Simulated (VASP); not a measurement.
# Ti (I4/mmm) in VASP: single point with r2SCAN

Aim: the single point of Ti with r2SCAN.

Everything below comes from runs of VASP 6.6.1. Logs are shortened: lines on timing, memory, paths and dates and some standing lists are left out, and cuts for length are marked.

## Step 1: The cell of the first run

It takes space group I4/mmm (No. 139, tetragonal). The conventional cell has a = 3.789 Å, b = 3.789 Å, c = 2.463 Å, α = 90.00°, β = 90.00°, γ = 90.00°. Ti (site symmetry 4/mmm) has 10 Ti at 2.46 to 2.95 Å within 3.3 Å.

## Step 2: Single point, r2SCAN

File POSCAR:

```
Ti
1.0
   -1.8943961198      1.8943961198      1.2313574779
    1.8943961198     -1.8943961198      1.2313574779
    1.8943961198      1.8943961198     -1.2313574779
Ti
1
Direct
    0.0000000000      0.0000000000      0.0000000000
```

File INCAR.step1:

```
ALGO = Normal ; EDIFF = 1E-4
ENCUT = 520 ; GGA = PE
ISMEAR = 0 ; LASPH = T
LCHARG = F ; LREAL = F
LWAVE = T ; NBANDS = 12
NELM = 60 ; PREC = Accurate
SIGMA = 0.15
```

File INCAR.step2:

```
ALGO = Normal ; EDIFF = 1E-6
ENCUT = 520 ; ISIF = 2
ISMEAR = 0 ; ISTART = 1
LASPH = T ; LCHARG = T
LELF = T ; LMIXTAU = T
LREAL = F ; LVHAR = T
LWAVE = F ; METAGGA = R2SCAN
NBANDS = 12 ; NELM = 60
PREC = Accurate ; SIGMA = 0.15
```

File KPOINTS:

```
k-points
0
Gamma
  22 22 22
```

Potentials or basis: VASP PAW PBE potentials, release 64 (Ti_sv).

Command:

```sh
$ cat potpaw_PBE.64/Ti_sv/POTCAR > POTCAR
$ cp INCAR.step1 INCAR
$ mpirun -np 1 vasp_std > vasp.out
$ cp INCAR.step2 INCAR
$ mpirun -np 1 vasp_std > vasp.out
```

OUTCAR:

```text
EDIFF = 1E-6
   ENCUT = 520
   ISIF = 2
   ISMEAR = 0
   ISTART = 1
   LASPH = T
   LREAL = F
   METAGGA = R2SCAN
   NELM = 60
   PREC = Accurate

 ion  position               nearest neighbor table
   1  0.000  0.000  0.000-

  LATTYP: Found a body centered tetragonal cell.
 ALAT       =     3.7887922396
 C/A-ratio  =     0.6500000000

  Lattice vectors:

 A1 = (  -1.8943961198,   1.8943961198,   1.2313574779)
 A2 = (   1.8943961198,  -1.8943961198,   1.2313574779)
 A3 = (   1.8943961198,   1.8943961198,  -1.2313574779)

Analysis of symmetry for initial positions (statically):
=====================================================================
 Subroutine PRICEL returns:
 Original cell was already a primitive cell.

 Routine SETGRP: Setting up the symmetry group for a
 body centered tetragonal supercell.

 Subroutine GETGRP returns: Found 16 space group operations
 (whereof 16 operations were pure point group operations)
 out of a pool of 16 trial point group operations.

The static configuration has the point symmetry D_4h.

Analysis of symmetry for dynamics (positions and initial velocities):
=====================================================================
 Subroutine PRICEL returns:
 Original cell was already a primitive cell.

 Routine SETGRP: Setting up the symmetry group for a
 body centered tetragonal supercell.

 Subroutine GETGRP returns: Found 16 space group operations
 (whereof 16 operations were pure point group operations)
 out of a pool of 16 trial point group operations.

The dynamic configuration has the point symmetry D_4h.

 Subroutine INISYM returns: Found 16 space group operations
 (whereof 16 operations are pure point group operations),
 and found     1 'primitive' translations

----------------------------------------------------------------------------------------

                                     Primitive cell

  volume of cell :      17.6761

  direct lattice vectors                    reciprocal lattice vectors
    -1.894396120  1.894396120  1.231357478     0.000000000  0.263936351  0.406055925
     1.894396120 -1.894396120  1.231357478     0.263936351  0.000000000  0.406055925
     1.894396120  1.894396120 -1.231357478     0.263936351  0.263936351  0.000000000

  length of vectors
     2.948510566  2.948510566  2.948510566     0.484297235  0.484297235  0.373262368

  position of ions in fractional coordinates (direct lattice)
     0.000000000  0.000000000  0.000000000

  ion indices of the primitive-cell ions
   primitive index   ion index
                 1           1

----------------------------------------------------------------------------------------

 KPOINTS: k-points

Automatic generation of k-mesh.
 Grid dimensions read from file:
 generate k-points for:   22   22   22

 Generating k-lattice:

  Cartesian coordinates                     Fractional coordinates (reciprocal lattice)
     0.000000000  0.011997107  0.018457088     0.045454545  0.000000000  0.000000000
     0.011997107  0.000000000  0.018457088     0.000000000  0.045454545  0.000000000
     0.011997107  0.011997107  0.000000000     0.000000000  0.000000000  0.045454545

  Length of vectors
     0.022013511  0.022013511  0.016966471

  Shift w.r.t. Gamma in fractional coordinates (k-lattice)
     0.000000000  0.000000000  0.000000000

 Subroutine IBZKPT returns following result:
 ===========================================

 Found    834 irreducible k-points:

 Following reciprocal coordinates:
            Coordinates               Weight
  0.000000  0.000000  0.000000      1.000000
  0.045455 -0.000000  0.000000      8.000000
  0.090909 -0.000000  0.000000      8.000000
  0.136364  0.000000  0.000000      8.000000
  0.181818  0.000000  0.000000      8.000000
  0.227273 -0.000000  0.000000      8.000000
[... 16 lines left out ...]
  0.500000  0.045455  0.000000     16.000000
 -0.454545  0.045455  0.000000     16.000000
 [... further k-points ...]
   k-points           NKPTS =    834   k-points in BZ     NKDIM =    834   number of bands    NBANDS=     12
   number of dos      NEDOS =    301   number of ions     NIONS =      1
   total plane-waves  NPLWV =  13824
   dimension x,y,z NGX =    24 NGY =   24 NGZ =   24
   dimension x,y,z NGXF=    48 NGYF=   48 NGZF=   48
   ions per type =               1
   NGX,Y,Z   is equivalent  to a cutoff of  13.53, 13.53, 13.53 a.u.
   NGXF,Y,Z  is equivalent  to a cutoff of  27.06, 27.06, 27.06 a.u.
 SYSTEM =  unknown system
   PREC   = accura    normal or accurate (medium, high low for compatibility)
   ISTART =      1    job   : 0-new  1-cont  2-samecut
   ICHARG =      0    charge: 1-file 2-atom 10-const
   ISPIN  =      1    spin polarized calculation?
   LNONCOLLINEAR =      F non collinear calculations
   LSORBIT =      F    spin-orbit coupling
   LASPH  =      T    aspherical Exc in radial PAW
   ENCUT  =  520.0 eV  38.22 Ry    6.18 a.u.   5.48  5.48  5.48*2*pi/ulx,y,z
   NELM   =     60;   NELMIN=  2; NELMDL=  0     # of ELM steps
   EDIFF  = 0.1E-05   stopping-criterion for ELM
   LREAL  =      F    real-space projection
   EDIFFG = 0.1E-04   stopping-criterion for IOM
   NSW    =      0    number of steps for IOM
   IBRION =     -1    ionic relax: 0-MD 1-quasi-New 2-CG
   NFREE  =      0    steps in history (QN), initial steepest desc. (CG)
   ISIF   =      2    stress and relaxation
   ISYM   =      2    0-nonsym 1-usesym 2-fastsym
   POTIM  = 0.5000    time-step for ionic-motion
   TEBEG  =    0.0;   TEEND  =   0.0 temperature during run
   PSTRESS=    0.0 pullay stress
   NELECT =      12.0000    total number of electrons
   NUPDOWN=      -1.0000    fix difference up-down
   EMIN   =  10.00;   EMAX   =-10.00  energy-range for DOS
   EFERMI =   0.00;   METHOD = LEGACY
   ISMEAR =     0;   SIGMA  =   0.15  broadening in eV -4-tet -1-fermi 0-gaus
   EFERMI_NEDOS =   21; number of points for ismear=-14 and -15
   IALGO  =     38    algorithm
   IMIX   =      4    mixing-type and parameters
     AMIX     =   0.40;   BMIX     =  1.00
     AMIX_MAG =   1.60;   BMIX_MAG =  1.00
  volume/ion in A,a.u.               =      17.68       119.28
  Fermi-wavevector in a.u.,A,eV,Ry     =   1.438821  2.718977 28.166848  2.070205
  Thomas-Fermi vector in A             =   2.557745
   LORBIT       =      0    0 simple, 1 ext, 2 COOP (PROOUT), +10 PAW based schemes
   METAGGA = R2SCAN    functional components
   LHFCALC =     F    Hartree Fock is set to
   AEXX    =    0.0000 exact exchange contribution
   IVDW    =     0    specifies the selected vdW correction
   LEPSILON=     F    determine dielectric tensor
   LRPA    =     F    only Hartree local field effects (RPA)
 non-spin polarized calculation
 Gauss-broadening in eV      SIGMA  =   0.15
  energy-cutoff  :      520.00
  volume of cell :       17.68
 maximum number of plane-waves:       496
 NGX is ok and might be reduce to    24

 number of electron      11.9999999 magnetization

 Free energy of the ion-electron system (eV)
  ---------------------------------------------------
  ext. energy  EPLUGINS =         0.00000000
  ---------------------------------------------------
  free energy    TOTEN  =       -12.57089534 eV

  energy without entropy =      -12.56070996  energy(sigma->0) =      -12.56580265

 E-fermi :   7.9307     XC(G=0): -12.2431

 val. band max:        7.9255972143   @ k =   0.0000   0.0000   0.0000
 cond. band min:       7.9330197150   @ k =  -0.1364  -0.2273   0.1364
 fundamental gap:      0.0074225007
 Fermi energy:         7.9306638516

 k-point     1 :       0.0000    0.0000    0.0000
  band No.  band energies     occupation
      1     -50.9182      2.00000
      2     -25.7811      2.00000
      3     -25.7811      2.00000
      4     -25.2859      2.00000
      5       1.7431      2.00000
      6       7.2581      2.00000
      7       7.9256      1.03810
      8      11.2652      0.00000
      9      11.2652      0.00000
     10      11.7296      0.00000
     11      22.9715      0.00000
     12      22.9715      0.00000

 k-point     2 :       0.0455   -0.0000    0.0000
  band No.  band energies     occupation
      1     -50.9117      2.00000
      2     -25.7826      2.00000
      3     -25.7819      2.00000
      4     -25.3189      2.00000
      5       1.8363      2.00000
      6       7.2963      2.00000
      7       7.9999      0.51389
      8      11.1702      0.00000
      9      11.1736      0.00000
     10      11.7052      0.00000
     11      23.0505      0.00000
     12      23.0691      0.00000

 k-point     3 :       0.0909   -0.0000    0.0000
  band No.  band energies     occupation
      1     -50.8927      2.00000
      2     -25.7874      2.00000
      3     -25.7841      2.00000
      4     -25.4141      2.00000
      5       2.1107      2.00000
      6       7.4036      2.00000
      7       8.2164      0.00705
      8      10.9063      0.00000
      9      10.9258      0.00000
     10      11.6414      0.00000
     11      23.2430      0.00000
     12      23.3287      0.00000
[... 286 lines left out ...]
 k-point    23 :       0.5000    0.0455    0.0000
  band No.  band energies     occupation
      1     -50.5931      2.00000
      2     -26.8238      2.00000
      3     -25.8226      2.00000
      4     -25.8041      2.00000
      5       5.5982      2.00000
      6       6.7209      2.00000
      7      10.5900      0.00000
      8      10.8900      0.00000
      9      11.8501      0.00000
     10      12.6133      0.00000
     11      19.0884      0.00000
     12      21.4421      0.00000

 k-point    24 :      -0.4545    0.0455    0.0000
  band No.  band energies     occupation
      1     -50.6116      2.00000
      2     -26.7398      2.00000
      3     -25.8288      2.00000
      4     -25.8023      2.00000
      5       5.5628      2.00000
      6       6.8437      2.00000
      7      10.2569      0.00000
      8      10.8206      0.00000
      9      11.6133      0.00000
     10      12.3598      0.00000
     11      19.7123      0.00000
     12      21.5485      0.00000

 [... further k-points ...]

------------------------ aborting loop because EDIFF is reached ----------------------------------------

  FORCE on cell =-STRESS in cart. coord.  units (eV):
  Direction    XX          YY          ZZ          XY          YZ          ZX
  --------------------------------------------------------------------------------------
  -------------------------------------------------------------------------------------
  Total       -1.0025249     -1.0025249      1.4792625      0.0000000      0.0000000      0.0000000
  in kB      -90.8698941    -90.8698941    134.0818774      0.0000000      0.0000000      0.0000000
  external PRESSURE =     -15.8859703 kB  Pullay stress =       0.0000000 kB

 VOLUME and BASIS-vectors are now :
 -----------------------------------------------------------------------------
  energy-cutoff  :      520.00
  volume of cell :       17.68
      direct lattice vectors                 reciprocal lattice vectors
    -1.894396120  1.894396120  1.231357478     0.000000000  0.263936351  0.406055925
     1.894396120 -1.894396120  1.231357478     0.263936351  0.000000000  0.406055925
     1.894396120  1.894396120 -1.231357478     0.263936351  0.263936351  0.000000000

 POSITION                                       TOTAL-FORCE (eV/Angst)
 -----------------------------------------------------------------------------------
      0.00000      0.00000      0.00000        -0.000000      0.000000     -0.000000
 -----------------------------------------------------------------------------------
    total drift:                                0.000000      0.000000      0.000000

  FREE ENERGIE OF THE ION-ELECTRON SYSTEM (eV)
  ---------------------------------------------------
  free  energy   TOTEN  =       -12.5708953351 eV

  energy  without entropy=      -12.5607099639  energy(sigma->0) =      -12.56580265
```

Wall time 8.8 min (1 thread of Intel Xeon Platinum 8259CL at 2.50GHz (Skylake/Cascade Lake), shared host); peak memory 0.29 GiB.

What came out:

| Property | Result |
| --- | --- |
| Free energy | -12.5709 eV |
| Pressure | -1.6 GPa |
| Band gap on the k mesh | zero (bands 6 and 7 overlap by 0.68 eV) |

Levels at points of the mesh, in eV from the Fermi level:
| k point | band 3 | band 4 | band 5 | band 6 | band 7 | band 8 | band 9 | band 10 |
| --- | --- | --- | --- | --- | --- | --- | --- | --- |
| (0.00, 0.00, 0.00) | -33.71 | -33.22 | -6.19 | -0.67 | -0.01 | 3.33 | 3.33 | 3.80 |
| (0.50, 0.00, 0.00) | -33.75 | -33.73 | -2.35 | -1.25 | 2.83 | 3.09 | 3.73 | 4.77 |
| (0.50, 0.50, 0.00) | -33.67 | -33.27 | -2.61 | -0.76 | 0.11 | 2.39 | 3.03 | 4.63 |
| (0.50, 0.50, 0.50) | -34.17 | -33.34 | -2.48 | -1.84 | 4.35 | 4.50 | 4.50 | 4.80 |

Caveat: the stress differs along the axes, from -9 to 13 GPa; the PAW data sets were made with another functional, which shifts forces and pressure a little.
